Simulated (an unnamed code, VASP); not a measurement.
# SiO2: VASP beside the unnamed code

Contents of POSCAR:

```
SiO2
1.0
   -4.4694822814      4.4694822814      2.6154272578
    4.4694822814     -4.4694822814      2.6154272578
    4.4694822814      4.4694822814     -2.6154272578
Si O
4 8
Direct
    0.1769564250      0.1769564250      0.3539128499
    0.8230435750      0.1769564250      0.0000000000
    0.1769564250      0.8230435750      0.0000000000
    0.8230435750      0.8230435750      0.6460871501
    0.5000000000      0.5000000000      0.5000000000
    0.0000000000      0.5000000000      0.0000000000
    0.5000000000      0.0000000000      0.0000000000
    0.0000000000      0.0000000000      0.5000000000
    0.0000000000      0.2088304677      0.2088304677
    0.7911695323      0.0000000000      0.7911695323
    0.2088304677      0.0000000000      0.2088304677
    0.0000000000      0.7911695323      0.7911695323
```

INCAR.step1

```
SYSTEM = SiO2
ALGO = Normal
EDIFF = 1E-5
ENCUT = 520
GGA = PE
ISIF = 2
ISMEAR = 0
KPAR = 8
LASPH = .True.
LCHARG = .False.
LREAL = .False.
LWAVE = .True.
NBANDS = 44
NELM = 100
PREC = Accurate
SIGMA = 0.01
```

File INCAR.step2:

```
SYSTEM = SiO2
AEXX = 0.25
ALGO = Normal
EDIFF = 1E-6
ENCUT = 520
GGA = PE
ISIF = 2
ISMEAR = 0
ISTART = 1
KPAR = 8
LASPH = .True.
LCHARG = .False.
LHFCALC = .True.
LREAL = .False.
LWAVE = .False.
NBANDS = 44
NELM = 100
PREC = Accurate
PRECFOCK = Fast
SIGMA = 0.01
```

Contents of KPOINTS:

```
k-points
0
Gamma
  4 4 4
  0 0 0
```

Input for the unnamed code:

```yaml
crystal:
  lattice:
    - [-4.4694822814, 4.4694822814, 2.6154272578]
    - [4.4694822814, -4.4694822814, 2.6154272578]
    - [4.4694822814, 4.4694822814, -2.6154272578]
  atoms:
    - { symbol: Si, position: [0.176956425, 0.176956425, 0.3539128499] }
    - { symbol: Si, position: [0.823043575, 0.176956425, 0.0] }
    - { symbol: Si, position: [0.176956425, 0.823043575, 0.0] }
    - { symbol: Si, position: [0.823043575, 0.823043575, 0.6460871501] }
    - { symbol: O, position: [0.5, 0.5, 0.5] }
    - { symbol: O, position: [0.0, 0.5, 0.0] }
    - { symbol: O, position: [0.5, 0.0, 0.0] }
    - { symbol: O, position: [0.0, 0.0, 0.5] }
    - { symbol: O, position: [0.0, 0.2088304677, 0.2088304677] }
    - { symbol: O, position: [0.7911695323, 0.0, 0.7911695323] }
    - { symbol: O, position: [0.2088304677, 0.0, 0.2088304677] }
    - { symbol: O, position: [0.0, 0.7911695323, 0.7911695323] }
kpoints:
  mp_grid: { grid: [4, 4, 4] }
  band_path:
    path:
      - [0.0, 0.0, 0.0]
      - [0.0, 0.0, 0.5]
      - [-0.5, 0.5, 0.5]
      - [0.3356073119, 0.3356073119, -0.3356073119]
      - [-0.3356073119, 0.6643926881, 0.3356073119]
      - [0.25, 0.25, 0.25]
      - [0.0, 0.5, 0.0]
      - [0.489583, -0.489583, 0.489583]
    npoints: 1
hamiltonian:
  xc: pbe0
scf:
  occupations: { method: fixed }
  n_extra_bands: 7
output:
  forces: true
  stress: true
  eigenvalues: true
  write_density: true
  write_potential: true
  elf: true
  volumetric_format: npy
```

Alike in both runs: task single point; functional PBE0; k mesh 4 × 4 × 4; no spin polarisation.

```csv
,VASP,unnamed code
version,VASP 6.6.1,unnamed code
potentials or method,"VASP PAW PBE potentials, release 64 (Si, O)","plane waves, PAW"
plane-wave cutoff (eV),520,420
occupations,"gaussian, width 0.01 eV",fixed
valence electrons in the cell,64,64
```

```csv
,VASP,unnamed code,unnamed code less VASP
gap on the k mesh at the Fermi level (eV),7.91,7.91,-0.002
pressure (GPa),-0.4,-0.3,+0.10
rms of the force components (eV/Å),0.018,0.007,-0.0113
```

Atom by atom the forces differ by 0.012 eV/Å (rms over components). The unnamed code's warnings: stress exchange threshold loose, stress scf threshold loose, xc potential rough in thin density.

Time and hardware:

|  | VASP | unnamed code |
| --- | --- | --- |
| wall time | not given | 53 s |
| run on | 8 cores (one MPI rank each) | 2 threads |
| processor | Intel Xeon Platinum 8488C (Sapphire Rapids) | AMD EPYC 7R13 (Zen 3) |
| GPUs | none | 1 NVIDIA H100 GPU |
| launch command | `mpirun -np 8 vasp_std > vasp.out` | not recorded |

Each run was timed once on a host shared with other jobs, which can slow it. A time includes anything else that the run computed. The unnamed code was a development build. These times show the scale of the cost.
